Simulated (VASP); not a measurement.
# WSe2 in VASP: single point with PBEsol+D3(BJ)

Aim: the single point of WSe2 with PBEsol+D3(BJ).

Everything below comes from runs of VASP 6.6.1. Logs are shortened: lines on timing, memory, paths and dates and some standing lists are left out, and cuts for length are marked.

## (1) The cell of the first run

The cell holds a sheet with vacuum, 3 atoms: a = 3.240 Å, b = 3.240 Å, c = 30.520 Å, α = 90.00°, β = 90.00°, γ = 120.00°.

## (2) Single point, PBEsol+D3(BJ)

INCAR reads:

```
PREC     = Accurate       # precision mode
ENCUT    = 400            # plane-wave cutoff, eV
EDIFF    = 1E-6           # SCF threshold, eV
ISMEAR   = 0              # smearing method
SIGMA    = 0.03           # smearing width, eV
LREAL    = F              # projectors in reciprocal space
LASPH    = T              # aspherical terms in the spheres
NELM     = 120            # most SCF steps
ALGO     = Normal         # electronic algorithm
ISIF     = 2              # what is computed and relaxed
LWAVE    = F              # write WAVECAR
LCHARG   = F              # write CHGCAR
LDIPOL   = T            
IDIPOL   = 3            
DIPOL    = 0.5 0.5 0.284
GGA      = PS             # functional
IVDW     = 12             # dispersion correction
NBANDS   = 20             # bands
GGA_COMPAT= F            
NELMDL   = -8
```

KPOINTS reads:

```
Automatic mesh
0
Gamma
  12 12 1
```

POSCAR reads:

```
WSe2
1.0
    3.2404358944      0.0000000000      0.0000000000
   -1.6202179472      2.8062998039      0.0000000000
    0.0000000000      0.0000000000     30.5199999966
Se W
2 1
Direct
    0.6666666667      0.3333333333      0.2293367513
    0.6666666667      0.3333333333      0.3394705882
    0.3333333333      0.6666666667      0.2844036698
```

Potentials or basis: VASP PAW PBE potentials, release 64 (Se, W_sv).

Started as:

```console
cat potpaw_PBE.64/Se/POTCAR potpaw_PBE.64/W_sv/POTCAR > POTCAR
mpirun -np 1 vasp_std > vasp.out
```

OUTCAR:

```text
PREC = Accurate
   ENCUT = 400
   EDIFF = 1E-6
   ISMEAR = 0
   LREAL = F
   LASPH = T
   NELM = 120
   ISIF = 2
   GGA = PS
   IVDW = 12
   NELMDL = -8
 IVDW          = 12

 ion  position               nearest neighbor table
   1  0.667  0.333  0.229-   3 2.51   3 2.51   3 2.51
   2  0.667  0.333  0.339-   3 2.51   3 2.51   3 2.51
   3  0.333  0.667  0.284-   2 2.51   2 2.51   2 2.51   1 2.51   1 2.51   1 2.51

  LATTYP: Found a hexagonal cell.
 ALAT       =     3.2404358944
 C/A-ratio  =     9.4184859665

  Lattice vectors:

 A1 = (   3.2404358944,   0.0000000000,   0.0000000000)
 A2 = (  -1.6202179472,   2.8062998039,   0.0000000000)
 A3 = (   0.0000000000,   0.0000000000,  30.5199999966)

Analysis of symmetry for initial positions (statically):
=====================================================================
 Subroutine PRICEL returns:
 Original cell was already a primitive cell.

 Routine SETGRP: Setting up the symmetry group for a
 hexagonal supercell.

 Subroutine GETGRP returns: Found 12 space group operations
 (whereof  6 operations were pure point group operations)
 out of a pool of 24 trial point group operations.

The static configuration has the point symmetry C_3v.
 The point group associated with its full space group is D_3h.

Analysis of symmetry for dynamics (positions and initial velocities):
=====================================================================
 Subroutine PRICEL returns:
 Original cell was already a primitive cell.

 Routine SETGRP: Setting up the symmetry group for a
 hexagonal supercell.

 Subroutine GETGRP returns: Found 12 space group operations
 (whereof  6 operations were pure point group operations)
 out of a pool of 24 trial point group operations.

The dynamic configuration has the point symmetry C_3v.
 The point group associated with its full space group is D_3h.

 Subroutine INISYM returns: Found 12 space group operations
 (whereof  6 operations are pure point group operations),
 and found     1 'primitive' translations

----------------------------------------------------------------------------------------

                                     Primitive cell

  volume of cell :     277.5377

  direct lattice vectors                    reciprocal lattice vectors
     3.240435894  0.000000000  0.000000000     0.308600458  0.178170557  0.000000000
    -1.620217947  2.806299804  0.000000000     0.000000000  0.356341115  0.000000000
[... 86 lines left out ...]
   NFREE  =      0    steps in history (QN), initial steepest desc. (CG)
   ISIF   =      2    stress and relaxation
   ISYM   =      2    0-nonsym 1-usesym 2-fastsym
   POTIM  = 0.5000    time-step for ionic-motion
   TEBEG  =    0.0;   TEEND  =   0.0 temperature during run
   PSTRESS=    0.0 pullay stress
   NELECT =      26.0000    total number of electrons
   NUPDOWN=      -1.0000    fix difference up-down
   EMIN   =  10.00;   EMAX   =-10.00  energy-range for DOS
   EFERMI =   0.00;   METHOD = LEGACY
   ISMEAR =     0;   SIGMA  =   0.03  broadening in eV -4-tet -1-fermi 0-gaus
   EFERMI_NEDOS =   21; number of points for ismear=-14 and -15
   IALGO  =     38    algorithm
   IMIX   =      4    mixing-type and parameters
     AMIX     =   0.40;   BMIX     =  1.00
     AMIX_MAG =   1.60;   BMIX_MAG =  1.00
  volume/ion in A,a.u.               =      92.51       624.31
  Fermi-wavevector in a.u.,A,eV,Ry     =   0.743519  1.405047  7.521575  0.552820
  Thomas-Fermi vector in A             =   1.838653
   LORBIT       =      0    0 simple, 1 ext, 2 COOP (PROOUT), +10 PAW based schemes
   GGA     = PS    functional components
   LHFCALC =     F    Hartree Fock is set to
   AEXX    =    0.0000 exact exchange contribution
   IVDW    =    12    specifies the selected vdW correction
   LEPSILON=     F    determine dielectric tensor
   LRPA    =     F    only Hartree local field effects (RPA)
 non-spin polarized calculation
 Gauss-broadening in eV      SIGMA  =   0.03
  energy-cutoff  :      400.00
  volume of cell :      277.54
 maximum number of plane-waves:      5075
 NGX is ok and might be reduce to    24

 dipolmoment           0.000000      0.000000     -0.000017 electrons x Angstroem

 number of electron      26.0000003 magnetization

 dipolmoment           0.000000      0.000000      0.000003 electrons x Angstroem

 Free energy of the ion-electron system (eV)
  ---------------------------------------------------
  ext. energy  EPLUGINS =         0.00000000
  ---------------------------------------------------
  free energy    TOTEN  =       -23.22463656 eV

  energy without entropy =      -23.22463656  energy(sigma->0) =      -23.22463656

 E-fermi :  -2.5107     XC(G=0):  -2.6920

 val. band max:       -2.7152756785   @ k =   0.3333   0.3333   0.0000
 cond. band min:      -1.0654873569   @ k =   0.1667   0.1667   0.0000
 fundamental gap:      1.6497883216
 Fermi energy:        -2.5107300134

 k-point     1 :       0.0000    0.0000    0.0000
  band No.  band energies     occupation
      1     -76.6227      2.00000
      2     -40.9117      2.00000
      3     -40.7296      2.00000
      4     -40.7296      2.00000
      5     -17.7165      2.00000
      6     -16.4163      2.00000
[... 426 lines left out ...]
     19       3.9111      0.00000
     20       6.0070      0.00000

------------------------ aborting loop because EDIFF is reached ----------------------------------------

 vacuum level on the upper side and lower side of the slab       (xc-potential included)        -0.009        -0.009

 Edisp (eV)   -0.87573

 E8    (eV) :    -0.6110

  FORCE on cell =-STRESS in cart. coord.  units (eV):
  Direction    XX          YY          ZZ          XY          YZ          ZX
  --------------------------------------------------------------------------------------
  -------------------------------------------------------------------------------------
  Total       0.13028     0.13028     0.19112     0.00000     0.00000     0.00000
  in kB       0.75206     0.75206     1.10330     0.00000     0.00000     0.00000
  external pressure =        0.87 kB  Pullay stress =        0.00 kB

 VOLUME and BASIS-vectors are now :
 -----------------------------------------------------------------------------
  energy-cutoff  :      400.00
  volume of cell :      277.54
      direct lattice vectors                 reciprocal lattice vectors
     3.240435894  0.000000000  0.000000000     0.308600458  0.178170557  0.000000000
    -1.620217947  2.806299804  0.000000000     0.000000000  0.356341115  0.000000000
     0.000000000  0.000000000 30.519999997     0.000000000  0.000000000  0.032765400

 POSITION                                       TOTAL-FORCE (eV/Angst)
 -----------------------------------------------------------------------------------
      1.62022      0.93543      6.99936         0.000000     -0.000000     -0.065522
      1.62022      0.93543     10.36064         0.000000     -0.000000      0.065522
     -0.00000      1.87087      8.68000        -0.000000      0.000000     -0.000000
 -----------------------------------------------------------------------------------
    total drift:                                0.000000     -0.000000      0.000180

  FREE ENERGIE OF THE ION-ELECTRON SYSTEM (eV)
  ---------------------------------------------------
  free  energy   TOTEN  =       -24.1003707996 eV

  energy  without entropy=      -24.1003707996  energy(sigma->0) =      -24.10037080

 vacuum level on the upper side and lower side of the slab         2.384         2.384
```

stdout:

```text
POSCAR found type information on POSCAR SeW
 POSCAR found :  2 types and       3 ions
 scaLAPACK will be used
 -----------------------------------------------------------------------------
|                                                                             |
|                                                                             |
|     You enforced a specific xc type in the INCAR file but a different       |
|     I HOPE YOU KNOW WHAT YOU ARE DOING!                                     |
|                                                                             |
 -----------------------------------------------------------------------------

 LDA part: xc-table for (Slater+PW92), standard interpolation
 POSCAR, INCAR and KPOINTS ok, starting setup
 FFT: planning ... GRIDC
 FFT: planning ... GRID_SOFT
 FFT: planning ... GRID
 WAVECAR not read
 entering main loop
```

Run time: 2 min. Hardware: 1 thread of Intel Xeon 8481C, shared host; peak memory 0.36 GiB.

Results:

```
Free energy                : -24.1004 eV
Largest force              : 0.066 eV/Å
Band gap on the k mesh     : 1.65 eV (least direct gap 1.81 eV)
Dispersion energy per atom : -0.292 eV
```

Forces in eV/Å, atoms in the order of the input:
```
Se   0.000  0.000 -0.066
Se   0.000  0.000  0.066
W    0.000  0.000  0.000
```

Caveat: the PAW data sets were made with another functional, which shifts forces and pressure a little; spin-orbit coupling is left out, which moves the levels of the heavy elements.
